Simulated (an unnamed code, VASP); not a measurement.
Two plane-wave programs on K2BF6

```
F B K
1.0
     0.00000    4.01337    4.01337
     4.01337    0.00000    4.01337
     4.01337    4.01337    0.00000
F B K
6 1 2
Direct
  0.79325 0.20675 0.20675
  0.20675 0.79325 0.20675
  0.20675 0.79325 0.79325
  0.79325 0.20675 0.79325
  0.20675 0.20675 0.79325
  0.79325 0.79325 0.20675
  0.00000 0.00000 0.00000
  0.25000 0.25000 0.25000
  0.75000 0.75000 0.75000
```

Alike in both runs: task single point; functional PBE; k mesh 4 × 4 × 4; occupations fermi-dirac, width 0.0119 eV; no spin polarisation.

```csv
,VASP,unnamed code
version,VASP 6.6.1,unnamed code
potentials or method,"VASP PAW PBE potentials, release 64 (F, B, K_sv)",PAW plane waves
plane-wave cutoff (eV),600,420
valence electrons in the cell,63,63
```

The unnamed code gave:

```
gap on the k mesh at the Fermi level (eV) : none
pressure (GPa)                            : -2.6
rms of the force components (eV/Å)        : 0.395
```

Q: Which values does VASP return?

A: gap on the k mesh at the Fermi level (eV): none; pressure (GPa): -2.6; rms of the force components (eV/Å): 0.373.

Atom by atom the forces differ by 0.022 eV/Å (rms over components). A gap of «none» marks a metal or a gap that the smearing closes. With one functional, cell and mesh, what is left measures potentials, basis and numerics.

How long it took:

- unnamed code: 2.1 s of wall time on 1 thread of an Arm Neoverse V2, started by `dft run input.yaml --threads 1 --pin off --max-ram 2560MiB --backend cpu --events-out ev --progress --plain --runs-dir out`.

Each time is that of a single run on a shared host, so it is rough. A time includes anything else that the run computed. The unnamed code was a development build.
